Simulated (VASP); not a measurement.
# AlGaN2 (P1) in VASP: single point with r2SCAN

Aim: the single point of AlGaN2 with r2SCAN.

Program: VASP 6.6.1. These are calculated values, not measurements. Logs are shortened: lines on timing, memory, paths and dates and some standing lists are left out, and cuts for length are marked.

### Step 1. The cell of the first run

The typed cell holds 4 atoms: a = 3.169 Å, b = 3.189 Å, c = 5.111 Å, α = 86.07°, β = 95.97°, γ = 123.86°.

### Step 2. Single point, r2SCAN (atoms moved at random and the cell strained at random)

POSCAR

```
AlGaN2
1.0
    3.1629486930     -0.1122600190     -0.1642377027
   -1.6786943747      2.7093685593      0.1068593570
   -0.2661452759      0.0462939076      5.1039232982
Al Ga N
1 1 2
Direct
    0.0010928149      0.0575396458      0.9925407052
    0.6973140410      0.2848083084      0.5124772694
    0.6839773977      0.3672275062      0.1289650979
   -0.0490509203     -0.0429087936      0.6024169375
```

INCAR.step1

```
  PREC = Accurate
  ENCUT = 660
  ISMEAR = 0
  SIGMA = 0.05
  LREAL = False
  LASPH = True
  NELM = 120
  NBANDS = 21
  GGA = PE
  ALGO = Normal
  EDIFF = 1E-5
  LWAVE = True
  LCHARG = False
  GGA_COMPAT = False
```

INCAR.step2

```
  PREC = Accurate
  ENCUT = 660
  EDIFF = 1E-6
  ISMEAR = 0
  SIGMA = 0.05
  LREAL = False
  LASPH = True
  NELM = 120
  ALGO = Normal
  ISIF = 2
  LWAVE = False
  LCHARG = False
  METAGGA = R2SCAN
  LMIXTAU = True
  NBANDS = 21
  ISTART = 1
  GGA_COMPAT = False
```

KPOINTS

```
regular mesh
0
Gamma
  12 12 6
```

Potentials or basis: VASP PAW PBE potentials, release 64 (Al, Ga_d, N).

The run is started by

```bash
cat potpaw_PBE.64/Al/POTCAR potpaw_PBE.64/Ga_d/POTCAR potpaw_PBE.64/N/POTCAR > POTCAR
cp INCAR.step1 INCAR
mpirun -np 1 vasp_std > vasp.out
cp INCAR.step2 INCAR
mpirun -np 1 vasp_std > vasp.out
```

OUTCAR:

```text
PREC = Accurate
   ENCUT = 660
   EDIFF = 1E-6
   ISMEAR = 0
   LREAL = False
   LASPH = True
   NELM = 120
   ISIF = 2
   METAGGA = R2SCAN
   ISTART = 1

 ion  position               nearest neighbor table
   1  0.001  0.058  0.993-   3 1.88   3 1.95   3 1.95   4 2.02   2 2.74   2 3.12
   2  0.697  0.285  0.512-   4 1.66   4 1.90   3 1.96   4 2.07   1 2.74   1 3.12
   3  0.684  0.367  0.129-   1 1.88   1 1.95   1 1.95   2 1.96
   4  0.951  0.957  0.602-   2 1.66   2 1.90   1 2.02   2 2.07

  LATTYP: Found a triclinic cell.
 ALAT       =     2.9918683003
 B/A-ratio  =     2.3500915496
 C/A-ratio  =     1.0659096388
 COS(alpha) =     0.0011176543
 COS(beta)  =     0.4757010688
 COS(gamma) =     0.6082869075

  Lattice vectors:

 A1 = (  -1.4842543183,  -2.5971085403,   0.0573783457)
 A2 = (  -4.3810577354,  -2.5311424289,  -4.8823072498)
 A3 = (   1.6786943747,  -2.7093685593,  -0.1068593570)

Analysis of symmetry for initial positions (statically):
=====================================================================
 Subroutine PRICEL returns:
 Original cell was already a primitive cell.

 Routine SETGRP: Setting up the symmetry group for a
 triclinic supercell.

 Subroutine GETGRP returns: Found  1 space group operations
 (whereof  1 operations were pure point group operations)
 out of a pool of  2 trial point group operations.

The static configuration has the point symmetry C_1 .

Analysis of symmetry for dynamics (positions and initial velocities):
=====================================================================
 Subroutine PRICEL returns:
 Original cell was already a primitive cell.

 Routine SETGRP: Setting up the symmetry group for a
 triclinic supercell.

 Subroutine GETGRP returns: Found  1 space group operations
 (whereof  1 operations were pure point group operations)
 out of a pool of  2 trial point group operations.

The dynamic configuration has the point symmetry C_1 .

 Subroutine INISYM returns: Found  1 space group operations
 (whereof  1 operations are pure point group operations),
 and found     1 'primitive' translations

----------------------------------------------------------------------------------------

                                     Primitive cell

  volume of cell :      42.6586

  direct lattice vectors                    reciprocal lattice vectors
     3.162948693 -0.112260019 -0.164237703     0.324048716  0.200182110  0.015081893
    -1.678694375  2.709368559  0.106859357     0.013253211  0.377408986 -0.002732106
    -0.266145276  0.046293908  5.103923298     0.010149993 -0.001460099  0.196470226

  length of vectors
     3.169198758  3.189061259  5.111067351     0.381192748  0.377651499  0.196737653

  position of ions in fractional coordinates (direct lattice)
     0.001092815  0.057539646  0.992540705
     0.697314041  0.284808308  0.512477269
     0.683977398  0.367227506  0.128965098
     0.950949080  0.957091206  0.602416938

  ion indices of the primitive-cell ions
   primitive index   ion index
                 1           1
                 2           2
                 3           3
                 4           4

----------------------------------------------------------------------------------------

 KPOINTS: regular mesh

Automatic generation of k-mesh.
 Grid dimensions read from file:
 generate k-points for:   12   12    6

 Generating k-lattice:

  Cartesian coordinates                     Fractional coordinates (reciprocal lattice)
     0.027004060  0.016681843  0.001256824     0.083333333 -0.000000000 -0.000000000
     0.001104434  0.031450749 -0.000227675    -0.000000000  0.083333333  0.000000000
     0.001691666 -0.000243350  0.032745038     0.000000000 -0.000000000  0.166666667

  Length of vectors
     0.031766062  0.031470958  0.032789609

  Shift w.r.t. Gamma in fractional coordinates (k-lattice)
     0.000000000  0.000000000  0.000000000

 Subroutine IBZKPT returns following result:
 ===========================================

 Found    436 irreducible k-points:

 Following reciprocal coordinates:
            Coordinates               Weight
  0.000000  0.000000  0.000000      1.000000
  0.083333 -0.000000  0.000000      2.000000
  0.166667 -0.000000 -0.000000      2.000000
  0.250000 -0.000000 -0.000000      2.000000
  0.333333 -0.000000  0.000000      2.000000
  0.416667  0.000000  0.000000      2.000000
[... 16 lines left out ...]
  0.250000  0.166667 -0.000000      2.000000
  0.333333  0.166667  0.000000      2.000000
 [... further k-points ...]
   k-points           NKPTS =    436   k-points in BZ     NKDIM =    436   number of bands    NBANDS=     21
   number of dos      NEDOS =    301   number of ions     NIONS =      4
   total plane-waves  NPLWV =  37632
   dimension x,y,z NGX =    28 NGY =   28 NGZ =   48
   dimension x,y,z NGXF=    56 NGYF=   56 NGZF=   96
   ions per type =               1   1   2
   NGX,Y,Z   is equivalent  to a cutoff of  14.69, 14.60, 15.61 a.u.
   NGXF,Y,Z  is equivalent  to a cutoff of  29.38, 29.19, 31.23 a.u.
 SYSTEM =  unknown system
   PREC   = accura    normal or accurate (medium, high low for compatibility)
   ISTART =      1    job   : 0-new  1-cont  2-samecut
   ICHARG =      0    charge: 1-file 2-atom 10-const
   ISPIN  =      1    spin polarized calculation?
   LNONCOLLINEAR =      F non collinear calculations
   LSORBIT =      F    spin-orbit coupling
   LASPH  =      T    aspherical Exc in radial PAW
   ENCUT  =  660.0 eV  48.51 Ry    6.96 a.u.   6.64  6.68 10.71*2*pi/ulx,y,z
   NELM   =    120;   NELMIN=  2; NELMDL=  0     # of ELM steps
   EDIFF  = 0.1E-05   stopping-criterion for ELM
   LREAL  =      F    real-space projection
   EDIFFG = 0.1E-04   stopping-criterion for IOM
   NSW    =      0    number of steps for IOM
   IBRION =     -1    ionic relax: 0-MD 1-quasi-New 2-CG
   NFREE  =      0    steps in history (QN), initial steepest desc. (CG)
   ISIF   =      2    stress and relaxation
   ISYM   =      2    0-nonsym 1-usesym 2-fastsym
   POTIM  = 0.5000    time-step for ionic-motion
   TEBEG  =    0.0;   TEEND  =   0.0 temperature during run
   PSTRESS=    0.0 pullay stress
   NELECT =      26.0000    total number of electrons
   NUPDOWN=      -1.0000    fix difference up-down
   EMIN   =  10.00;   EMAX   =-10.00  energy-range for DOS
   EFERMI =   0.00;   METHOD = LEGACY
   ISMEAR =     0;   SIGMA  =   0.05  broadening in eV -4-tet -1-fermi 0-gaus
   EFERMI_NEDOS =   21; number of points for ismear=-14 and -15
   IALGO  =     38    algorithm
   IMIX   =      4    mixing-type and parameters
     AMIX     =   0.40;   BMIX     =  1.00
     AMIX_MAG =   1.60;   BMIX_MAG =  1.00
  volume/ion in A,a.u.               =      10.66        71.97
  Fermi-wavevector in a.u.,A,eV,Ry     =   1.388024  2.622986 26.213144  1.926612
  Thomas-Fermi vector in A             =   2.512190
   LORBIT       =      0    0 simple, 1 ext, 2 COOP (PROOUT), +10 PAW based schemes
   METAGGA = R2SCAN    functional components
   LHFCALC =     F    Hartree Fock is set to
   AEXX    =    0.0000 exact exchange contribution
   IVDW    =     0    specifies the selected vdW correction
   LEPSILON=     F    determine dielectric tensor
   LRPA    =     F    only Hartree local field effects (RPA)
 non-spin polarized calculation
 Gauss-broadening in eV      SIGMA  =   0.05
  energy-cutoff  :      660.00
  volume of cell :       42.66
 maximum number of plane-waves:      1656
   NGX = 13   NGY = 13   NGZ = 21

 number of electron      25.9999998 magnetization

 Free energy of the ion-electron system (eV)
  ---------------------------------------------------
  ext. energy  EPLUGINS =         0.00000000
  ---------------------------------------------------
  free energy    TOTEN  =       -39.53337244 eV

  energy without entropy =      -39.53337244  energy(sigma->0) =      -39.53337244

 E-fermi :   6.5221     XC(G=0): -12.1921

 val. band max:        6.2884701085   @ k =   0.0000   0.0000   0.0000
 cond. band min:       8.9049718843   @ k =   0.0000   0.0000   0.0000
 fundamental gap:      2.6165017758
 Fermi energy:         6.5221065537

 k-point     1 :       0.0000    0.0000    0.0000
  band No.  band energies     occupation
      1     -11.4026      2.00000
      2      -9.4179      2.00000
      3      -8.0701      2.00000
      4      -7.8872      2.00000
      5      -7.6281      2.00000
      6      -7.5915      2.00000
[... 13 lines left out ...]
     20      19.3254      0.00000
     21      20.0548      0.00000

 k-point     2 :       0.0833   -0.0000    0.0000
  band No.  band energies     occupation
      1     -11.3355      2.00000
      2      -9.3695      2.00000
      3      -8.0545      2.00000
      4      -7.8745      2.00000
      5      -7.6407      2.00000
      6      -7.5909      2.00000
[... 13 lines left out ...]
     20      18.9517      0.00000
     21      19.9614      0.00000

 k-point     3 :       0.1667   -0.0000   -0.0000
  band No.  band energies     occupation
      1     -11.1536      2.00000
      2      -9.2310      2.00000
      3      -8.0191      2.00000
      4      -7.8255      2.00000
      5      -7.6660      2.00000
      6      -7.5871      2.00000
[... 13 lines left out ...]
     20      19.0938      0.00000
     21      19.7611      0.00000

 k-point     4 :       0.2500   -0.0000   -0.0000
  band No.  band energies     occupation
      1     -10.9134      2.00000
      2      -9.0245      2.00000
      3      -7.9846      2.00000
      4      -7.7725      2.00000
      5      -7.6254      2.00000
      6      -7.5752      2.00000
[... 13 lines left out ...]
     20      19.2222      0.00000
     21      20.1925      0.00000

 k-point     5 :       0.3333   -0.0000    0.0000
  band No.  band energies     occupation
      1     -10.6919      2.00000
      2      -8.7972      2.00000
      3      -7.9579      2.00000
      4      -7.7903      2.00000
      5      -7.5621      2.00000
      6      -7.4082      2.00000
[... 13 lines left out ...]
     20      19.2606      0.00000
     21      20.5916      0.00000
[... 382 lines left out ...]
     20      18.9065      0.00000
     21      20.0382      0.00000

 k-point    22 :       0.1667    0.1667   -0.0000
  band No.  band energies     occupation
      1     -10.7245      2.00000
      2      -8.9021      2.00000
      3      -8.0417      2.00000
      4      -7.7488      2.00000
      5      -7.6494      2.00000
      6      -7.4770      2.00000
[... 13 lines left out ...]
     20      18.5199      0.00000
     21      20.3998      0.00000

 k-point    23 :       0.2500    0.1667   -0.0000
  band No.  band energies     occupation
      1     -10.5371      2.00000
      2      -8.7073      2.00000
      3      -8.0119      2.00000
      4      -7.7763      2.00000
      5      -7.6180      2.00000
      6      -7.2682      2.00000
[... 13 lines left out ...]
     20      18.3880      0.00000
     21      20.9462      0.00000

 k-point    24 :       0.3333    0.1667    0.0000
  band No.  band energies     occupation
      1     -10.4230      2.00000
      2      -8.5710      2.00000
      3      -7.9703      2.00000
      4      -7.7954      2.00000
      5      -7.5958      2.00000
      6      -7.0407      2.00000
[... 13 lines left out ...]
     20      18.9219      0.00000
     21      21.0576      0.00000

 [... further k-points ...]
[... 5 lines left out ...]
  --------------------------------------------------------------------------------------
  -------------------------------------------------------------------------------------
  Total        4.4411870      4.9744539     -0.0348071     -1.9914941     -2.1871721      4.9185781
  in kB      166.8027132    186.8312261     -1.3072897    -74.7968101    -82.1461116    184.7326347
  external PRESSURE =     117.4422165 kB  Pullay stress =       0.0000000 kB

 VOLUME and BASIS-vectors are now :
 -----------------------------------------------------------------------------
  energy-cutoff  :      660.00
  volume of cell :       42.66
      direct lattice vectors                 reciprocal lattice vectors
     3.162948693 -0.112260019 -0.164237703     0.324048716  0.200182110  0.015081893
    -1.678694375  2.709368559  0.106859357     0.013253211  0.377408986 -0.002732106
    -0.266145276  0.046293908  5.103923298     0.010149993 -0.001460099  0.196470226

 POSITION                                       TOTAL-FORCE (eV/Angst)
 -----------------------------------------------------------------------------------
     -0.35729      0.20172      5.07182         0.592199     -1.209372      1.229099
      1.59107      0.71709      2.53155        -6.159810      3.169413     -2.950944
      1.51260      0.92414      0.58513         0.055990      0.215645     -2.123437
      1.24081      2.51425      3.02078         5.511621     -2.175686      3.845282
 -----------------------------------------------------------------------------------
    total drift:                                0.003682     -0.002928      0.000467

  FREE ENERGIE OF THE ION-ELECTRON SYSTEM (eV)
  ---------------------------------------------------
  free  energy   TOTEN  =       -39.5333724449 eV

  energy  without entropy=      -39.5333724449  energy(sigma->0) =      -39.53337244
```

It took 48 min on 1 thread of Intel Xeon 8259CL, shared host; peak memory 0.63 GiB.

What came out:

| Quantity | Value |
| --- | --- |
| Free energy | -39.5334 eV |
| Pressure | 11.7 GPa |
| Largest force | 7.530 eV/Å |
| Band gap on the k mesh | 2.62 eV |

Forces on the atoms (eV/Å):
```
Al   0.592 -1.209  1.229
Ga  -6.160  3.169 -2.951
N    0.056  0.216 -2.123
N    5.512 -2.176  3.845
```

Stress tensor (GPa, compression positive):
```
16.68 -7.48 18.47
-7.48 18.68 -8.21
18.47 -8.21 -0.13
```

Caveat: the cell differs from its parent crystal (atoms moved at random and the cell strained at random); the cell stands under pressure; the PAW data sets were made with another functional, which shifts forces and pressure a little. A k mesh can miss the band edges.
